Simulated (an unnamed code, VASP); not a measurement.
## Si2F in VASP and in the unnamed code

```
Si F
1.0
     1.31848    0.76123    6.42235
    -1.31848    0.76123    6.42235
     0.00000   -1.52245    6.42235
Si F
2 1
Direct
  0.76814 0.76814 0.76814
  0.23186 0.23186 0.23186
  0.00000 0.00000 0.00000
```

Alike in both runs: functional PBE; k mesh 21 × 21 × 21; occupations gaussian, width 0.1 eV; no spin polarisation.

The unnamed code relaxed the structure, and its values are those at the end. VASP's run is a single point on that final structure, the one shown.

```csv
,VASP,unnamed code
version,VASP 6.6.1,unnamed code
potentials or method,"VASP PAW PBE potentials, release 64 (Si, F)","scalar-relativistic, plane waves, PAW"
plane-wave cutoff (eV),520,420
valence electrons in the cell,15,15
```

```tsv
	VASP	unnamed code	unnamed code less VASP
gap on the k mesh at the Fermi level (eV)	none	none	-
pressure (GPa)	-0.1	0.0	+0.12
rms of the force components (eV/Å)	0.003	0.001	-0.0022
```

A gap of «none» marks a metal or a gap that the smearing closes.

Run times:

|  | VASP | unnamed code |
| --- | --- | --- |
| wall time | not given | 7.8 min |
| run on | 1 core | 1 thread |
| processor | Intel Xeon Platinum 8488C (Sapphire Rapids) | Arm Neoverse V1 |
| launch command | `mpirun -np 1 vasp_std > vasp.out` | `dft run input.yaml --threads 1 --pin off --max-ram 2048MiB --backend cpu --events-out ev --progress --plain --runs-dir out` |

Each run was timed once on a host shared with other jobs, which can slow it. The unnamed code's time covers its whole relaxation, of 13 steps. The unnamed code was a development build.
